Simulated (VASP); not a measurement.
# Zn (P6_3/mmc) in VASP: single point with r2SCAN

Aim: the single point of Zn with r2SCAN.

Program: VASP 6.6.1. These are calculated values, not measurements. Logs are shortened: lines on timing, memory, paths and dates and some standing lists are left out, and cuts for length are marked.

### Step 1. The cell of the first run

The structure is hexagonal, space group P6_3/mmc (No. 194). The conventional cell has a = 2.629 Å, b = 2.629 Å, c = 4.773 Å, α = 90.00°, β = 90.00°, γ = 120.00°. Zn (site symmetry -6m2) has 12 Zn at 2.63 to 2.83 Å within 3.5 Å.

### Step 2. Single point, r2SCAN

The input, POSCAR:

```
Zn
1.0
    2.6286917304      0.0000000000      0.0000000000
   -1.3143458652      2.2765138172      0.0000000000
    0.0000000000      0.0000000000      4.7734989527
Zn
2
Direct
    0.3333333333      0.6666666667      0.2500000000
    0.6666666667      0.3333333333      0.7500000000
```

The input, INCAR.step1:

```
ALGO     = Normal         # electronic algorithm
EDIFF    = 1E-5           # SCF threshold, eV
ENCUT    = 550            # plane-wave cutoff, eV
GGA      = PE             # functional
GGA_COMPAT= F            
ISMEAR   = 0              # smearing method
LASPH    = T              # aspherical terms in the spheres
LCHARG   = F              # write CHGCAR
LREAL    = F              # projectors in reciprocal space
LWAVE    = T              # write WAVECAR
NBANDS   = 19             # bands
NELM     = 120            # most SCF steps
PREC     = Accurate       # precision mode
SIGMA    = 0.05           # smearing width, eV
```

The input, INCAR.step2:

```
ALGO     = Normal         # electronic algorithm
EDIFF    = 1E-6           # SCF threshold, eV
ENCUT    = 550            # plane-wave cutoff, eV
GGA_COMPAT= F            
ISIF     = 2              # what is computed and relaxed
ISMEAR   = 0              # smearing method
ISTART   = 1            
LASPH    = T              # aspherical terms in the spheres
LCHARG   = T              # write CHGCAR
LELF     = T              # ELF
LMIXTAU  = T            
LREAL    = F              # projectors in reciprocal space
LVHAR    = T            
LWAVE    = F              # write WAVECAR
METAGGA  = R2SCAN         # meta-GGA
NBANDS   = 19             # bands
NELM     = 120            # most SCF steps
PREC     = Accurate       # precision mode
SIGMA    = 0.05           # smearing width, eV
```

The input, KPOINTS:

```
k-points
0
Gamma
  19 19 9
```

Potentials or basis: VASP PAW PBE potentials, release 64 (Zn).

Run with:

```console
$ cat potpaw_PBE.64/Zn/POTCAR > POTCAR
$ cp INCAR.step1 INCAR
$ mpirun -np 1 vasp_std > vasp.out
$ cp INCAR.step2 INCAR
$ mpirun -np 1 vasp_std > vasp.out
```

OUTCAR:

```text
EDIFF = 1E-6
   ENCUT = 550
   ISIF = 2
   ISMEAR = 0
   ISTART = 1
   LASPH = T
   LREAL = F
   METAGGA = R2SCAN
   NELM = 120
   PREC = Accurate

 ion  position               nearest neighbor table
   1  0.333  0.667  0.250-   2 2.83   2 2.83   2 2.83   2 2.83   2 2.83   2 2.83
   2  0.667  0.333  0.750-   1 2.83   1 2.83   1 2.83   1 2.83   1 2.83   1 2.83

  LATTYP: Found a hexagonal cell.
 ALAT       =     2.6286917304
 C/A-ratio  =     1.8159219271

  Lattice vectors:

 A1 = (   2.6286917304,   0.0000000000,   0.0000000000)
 A2 = (  -1.3143458652,   2.2765138172,   0.0000000000)
 A3 = (   0.0000000000,   0.0000000000,   4.7734989527)

Analysis of symmetry for initial positions (statically):
=====================================================================
 Subroutine PRICEL returns:
 Original cell was already a primitive cell.

 Routine SETGRP: Setting up the symmetry group for a
 hexagonal supercell.

 Subroutine GETGRP returns: Found 24 space group operations
 (whereof 12 operations were pure point group operations)
 out of a pool of 24 trial point group operations.

The static configuration has the point symmetry D_3d.
 The point group associated with its full space group is D_6h.

Analysis of symmetry for dynamics (positions and initial velocities):
=====================================================================
 Subroutine PRICEL returns:
 Original cell was already a primitive cell.

 Routine SETGRP: Setting up the symmetry group for a
 hexagonal supercell.

 Subroutine GETGRP returns: Found 24 space group operations
 (whereof 12 operations were pure point group operations)
 out of a pool of 24 trial point group operations.

The dynamic configuration has the point symmetry D_3d.
 The point group associated with its full space group is D_6h.

 Subroutine INISYM returns: Found 24 space group operations
 (whereof 12 operations are pure point group operations),
 and found     1 'primitive' translations

----------------------------------------------------------------------------------------

                                     Primitive cell

  volume of cell :      28.5658

  direct lattice vectors                    reciprocal lattice vectors
[... 80 lines left out ...]
   ICHARG =      0    charge: 1-file 2-atom 10-const
   ISPIN  =      1    spin polarized calculation?
   LNONCOLLINEAR =      F non collinear calculations
   LSORBIT =      F    spin-orbit coupling
   LASPH  =      T    aspherical Exc in radial PAW
   ENCUT  =  550.0 eV  40.42 Ry    6.36 a.u.   5.03  5.03  9.13*2*pi/ulx,y,z
   NELM   =    120;   NELMIN=  2; NELMDL=  0     # of ELM steps
   EDIFF  = 0.1E-05   stopping-criterion for ELM
   LREAL  =      F    real-space projection
   EDIFFG = 0.1E-04   stopping-criterion for IOM
   NSW    =      0    number of steps for IOM
   IBRION =     -1    ionic relax: 0-MD 1-quasi-New 2-CG
   NFREE  =      0    steps in history (QN), initial steepest desc. (CG)
   ISIF   =      2    stress and relaxation
   ISYM   =      2    0-nonsym 1-usesym 2-fastsym
   POTIM  = 0.5000    time-step for ionic-motion
   TEBEG  =    0.0;   TEEND  =   0.0 temperature during run
   PSTRESS=    0.0 pullay stress
   NELECT =      24.0000    total number of electrons
   NUPDOWN=      -1.0000    fix difference up-down
   EMIN   =  10.00;   EMAX   =-10.00  energy-range for DOS
   EFERMI =   0.00;   METHOD = LEGACY
   ISMEAR =     0;   SIGMA  =   0.05  broadening in eV -4-tet -1-fermi 0-gaus
   EFERMI_NEDOS =   21; number of points for ismear=-14 and -15
   IALGO  =     38    algorithm
   IMIX   =      4    mixing-type and parameters
     AMIX     =   0.40;   BMIX     =  1.00
     AMIX_MAG =   1.60;   BMIX_MAG =  1.00
  volume/ion in A,a.u.               =      14.28        96.39
  Fermi-wavevector in a.u.,A,eV,Ry     =   1.544767  2.919186 32.467652  2.386305
  Thomas-Fermi vector in A             =   2.650241
   LORBIT       =      0    0 simple, 1 ext, 2 COOP (PROOUT), +10 PAW based schemes
   METAGGA = R2SCAN    functional components
   LHFCALC =     F    Hartree Fock is set to
   AEXX    =    0.0000 exact exchange contribution
   IVDW    =     0    specifies the selected vdW correction
   LEPSILON=     F    determine dielectric tensor
   LRPA    =     F    only Hartree local field effects (RPA)
 non-spin polarized calculation
 Gauss-broadening in eV      SIGMA  =   0.05
  energy-cutoff  :      550.00
  volume of cell :       28.57
 maximum number of plane-waves:       851
 NGX is ok and might be reduce to    20

 number of electron      24.0000008 magnetization

 Free energy of the ion-electron system (eV)
  ---------------------------------------------------
  ext. energy  EPLUGINS =         0.00000000
  ---------------------------------------------------
  free energy    TOTEN  =       -17.80034237 eV

  energy without entropy =      -17.79947647  energy(sigma->0) =      -17.79990942

 E-fermi :   3.5300     XC(G=0): -13.0279

 val. band max:        3.4882512480   @ k =   0.3158   0.3158   0.4444
 cond. band min:       3.5307515822   @ k =   0.2105   0.0526   0.1111
 fundamental gap:      0.0425003342
 Fermi energy:         3.5299692284

 k-point     1 :       0.0000    0.0000    0.0000
  band No.  band energies     occupation
      1      -7.9539      2.00000
      2      -5.7812      2.00000
      3      -4.9475      2.00000
      4      -4.7109      2.00000
      5      -4.7109      2.00000
      6      -4.6462      2.00000
[... 505 lines left out ...]
      6      -4.5419      2.00000
[... 11 lines left out ...]
     18      18.5193      0.00000
     19      19.4793      0.00000

 [... further k-points ...]

------------------------ aborting loop because EDIFF is reached ----------------------------------------

  FORCE on cell =-STRESS in cart. coord.  units (eV):
  Direction    XX          YY          ZZ          XY          YZ          ZX
  --------------------------------------------------------------------------------------
  -------------------------------------------------------------------------------------
  Total        0.0901814      0.0901814      0.0197123      0.0000000      0.0000000      0.0000000
  in kB        5.0580217      5.0580217      1.1056084      0.0000000      0.0000000      0.0000000
  external PRESSURE =       3.7405506 kB  Pullay stress =       0.0000000 kB

 VOLUME and BASIS-vectors are now :
 -----------------------------------------------------------------------------
  energy-cutoff  :      550.00
  volume of cell :       28.57
      direct lattice vectors                 reciprocal lattice vectors
     2.628691730  0.000000000  0.000000000     0.380417372  0.219634072  0.000000000
    -1.314345865  2.276513817  0.000000000     0.000000000  0.439268144  0.000000000
     0.000000000  0.000000000  4.773498953     0.000000000  0.000000000  0.209489938

 POSITION                                       TOTAL-FORCE (eV/Angst)
 -----------------------------------------------------------------------------------
     -0.00000      1.51768      1.19337         0.000000     -0.000000      0.000000
      1.31435      0.75884      3.58012        -0.000000      0.000000      0.000000
 -----------------------------------------------------------------------------------
    total drift:                               -0.000000      0.000000     -0.000000

  FREE ENERGIE OF THE ION-ELECTRON SYSTEM (eV)
  ---------------------------------------------------
  free  energy   TOTEN  =       -17.8003423655 eV

  energy  without entropy=      -17.7994764650  energy(sigma->0) =      -17.79990942
```

OUTCAR.step1:

```text
EDIFF = 1E-5
   ENCUT = 550
   GGA = PE
   ISMEAR = 0
   LASPH = T
[... 752 lines left out ...]
 -----------------------------------------------------------------------------------
     -0.00000      1.51768      1.19337        -0.000000      0.000000      0.000000
      1.31435      0.75884      3.58012         0.000000     -0.000000      0.000000
 -----------------------------------------------------------------------------------
    total drift:                               -0.000000      0.000000     -0.000000

  FREE ENERGIE OF THE ION-ELECTRON SYSTEM (eV)
  ---------------------------------------------------
  free  energy   TOTEN  =        -2.1881482260 eV

  energy  without entropy=       -2.1874203281  energy(sigma->0) =       -2.18778428
```

OSZICAR.step1:

```text
N       E                     dE             d eps       ncg     rms          rms(c)
DAV:   1     0.115246581032E+03    0.11525E+03   -0.12724E+04  7880   0.210E+03
DAV:   2     0.274590513810E+01   -0.11250E+03   -0.10843E+03  7650   0.304E+02
DAV:   3    -0.240004412284E+01   -0.51459E+01   -0.51252E+01  8474   0.711E+01
DAV:   4    -0.242992404905E+01   -0.29880E-01   -0.29873E-01  8374   0.557E+00
DAV:   5    -0.242996001671E+01   -0.35968E-04   -0.35967E-04  8320   0.175E-01    0.457E+00
DAV:   6    -0.220464181271E+01    0.22532E+00   -0.84509E-01  8490   0.200E+01    0.334E+00
DAV:   7    -0.219341797671E+01    0.11224E-01   -0.29200E-02  9647   0.294E+00    0.170E+00
DAV:   8    -0.218814548989E+01    0.52725E-02   -0.16747E-03 10771   0.654E-01    0.469E-02
DAV:   9    -0.218814515682E+01    0.33307E-06   -0.21877E-04 10492   0.195E-01    0.345E-02
DAV:  10    -0.218814822603E+01   -0.30692E-05   -0.22225E-05  7438   0.548E-02
   1 F= -.21881482E+01 E0= -.21877843E+01  d E =-.727898E-03
```

Wall time 3.2 min (1 thread of Intel Xeon (Emerald Rapids), shared host); peak memory 0.22 GiB.

What came out:

```
Free energy            : -17.8003 eV
Pressure               : 0.4 GPa
Band gap on the k mesh : zero (bands 12 and 13 overlap by 4.56 eV)
```

Levels at points of the mesh, in eV from the Fermi level:
```tsv
k point	band 9	band 10	band 11	band 12	band 13	band 14	band 15	band 16
(0.00, 0.00, 0.00)	-7.84	-7.58	-7.58	-4.12	-2.88	15.72	18.72	18.72
```

Caveat: the PAW data sets were made with another functional, which shifts forces and pressure a little.

The gap in the log of VASP goes by the Fermi energy; the results here count the filled bands.